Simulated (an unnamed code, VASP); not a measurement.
# Two plane-wave programs on SnSe2

File INCAR:

```
SYSTEM = SnSe2
ALGO     = Normal         ! electronic algorithm
DIPOL    = 0.5 0.5 0.299
EDIFF    = 1E-7           ! SCF threshold, eV
ENCUT    = 520            ! plane-wave cutoff, eV
GGA      = PE             ! functional
IDIPOL   = 3            
ISIF     = 2              ! what is computed and relaxed
ISMEAR   = 0              ! smearing method
LASPH    = .TRUE.         ! aspherical terms in the spheres
LCHARG   = .FALSE.        ! write CHGCAR
LDIPOL   = .TRUE.       
LREAL    = .FALSE.        ! projectors in reciprocal space
LWAVE    = .FALSE.        ! write WAVECAR
NBANDS   = 20             ! bands
NELM     = 80             ! most SCF steps
PREC     = Accurate       ! precision mode
SIGMA    = 0.01           ! smearing width, eV
```

File KPOINTS:

```
k-points
0
G
  6 6 1
  0 0 0
```

POSCAR

```
SnSe2
1.0
    3.8351924916      0.0000000000      0.0000000000
   -1.9175962458      3.3213741261      0.0000000000
    0.0000000000      0.0000000000     30.0650267632
Sn Se
1 2
Direct
    0.0000000000      0.0000000000      0.2993511388
    0.3333333333      0.6666666667      0.3516920296
    0.6666666667      0.3333333333      0.2470102480
```

Input for the unnamed code:

```yaml
crystal:
  lattice:
    - [3.8351924916, 0.0, 0.0]
    - [-1.9175962458, 3.3213741261, 0.0]
    - [0.0, 0.0, 30.0650267632]
  atoms:
    - { symbol: Sn, position: [0.0, 0.0, 0.2993511388] }
    - { symbol: Se, position: [0.3333333333, 0.6666666667, 0.3516920296] }
    - { symbol: Se, position: [0.6666666667, 0.3333333333, 0.247010248] }
  periodic: [true, true, false]
kpoints:
  mp_grid: { grid: [6, 6, 1] }
hamiltonian:
  xc: pbe
scf:
  occupations: { method: fixed }
output:
  optics:
    e_range: [0, 12]
    de: 0.05
    sigma: 0.1
    bands: { spectra_wanted_up_to: 12 }
  write_density: true
  write_potential: true
  elf: true
  volumetric_format: npy
```

Alike in both runs: task single point; functional PBE; k mesh 6 × 6 × 1; no spin polarisation.

|  | VASP | unnamed code |
| --- | --- | --- |
| version | VASP 6.6.1 | unnamed code |
| potentials or method | VASP PAW PBE potentials, release 64 (Sn_d, Se) | plane waves, PAW |
| plane-wave cutoff (eV) | 520 | 420 |
| occupations | gaussian, width 0.01 eV | fixed |
| valence electrons in the cell | 26 | 46 |

```tsv
	VASP	unnamed code	unnamed code less VASP
gap on the k mesh at the Fermi level (eV)	0.85	0.85	+0.003
```

VASP's potentials hold 26 valence electrons a cell and the unnamed code's 46, so a difference there can come from the potentials and not from the codes. The unnamed code's warnings: xc potential rough in thin density.

Time and hardware:

- unnamed code: 28 s of wall time on 4 threads of an Arm Neoverse N1, started by `dft run input.yaml --threads 4 --pin off --max-ram 5529MiB --backend cpu --events-out ev --progress --plain --runs-dir out`.

Each run was timed once on a shared host, so it is rough. A run may also have computed things that aren't shown. The unnamed code was a development build. These times show the scale of the cost.
